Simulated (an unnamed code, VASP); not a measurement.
One calculation of K, two programs

```
CELL_PARAMETERS angstrom
-1.98873 1.98873 1.85938
1.98873 -1.98873 1.85938
1.98873 1.98873 -1.85938
ATOMIC_POSITIONS crystal
K 0.00000 0.00000 0.00000
```

Alike in both runs: task single point; functional PBE; k mesh 6 × 6 × 6; occupations gaussian, width 0.1 eV; no spin polarisation.

|  | VASP | unnamed code |
| --- | --- | --- |
| version | VASP 6.6.1 | unnamed code |
| potentials or method | VASP PAW PBE potentials, release 64 (K_sv) | scalar-relativistic, plane waves, PAW |
| plane-wave cutoff (eV) | 500 | 420 |
| valence electrons in the cell | 9 | 9 |

|  | VASP | unnamed code | unnamed code less VASP |
| --- | --- | --- | --- |
| gap on the k mesh at the Fermi level (eV) | none | none | - |
| pressure (GPa) | 16.9 | 16.9 | -0.02 |
| traceless stress, the component that is largest in VASP (GPa) | 0.13 | 0.13 | -0.004 |

A gap of «none» marks a metal or a gap that the smearing closes.

The k mesh is coarse, so the values compare programs but aren't converged.

Run times:

- unnamed code: 1 s of wall time on 1 thread (processor not recorded), started by `dft run input.yaml --threads 1 --pin off --max-ram 1331MiB --backend cpu --events-out ev --progress --plain --runs-dir out`.

Each run was timed once on a shared host, so it is rough. A time includes anything else that the run computed. The unnamed code was a development build.
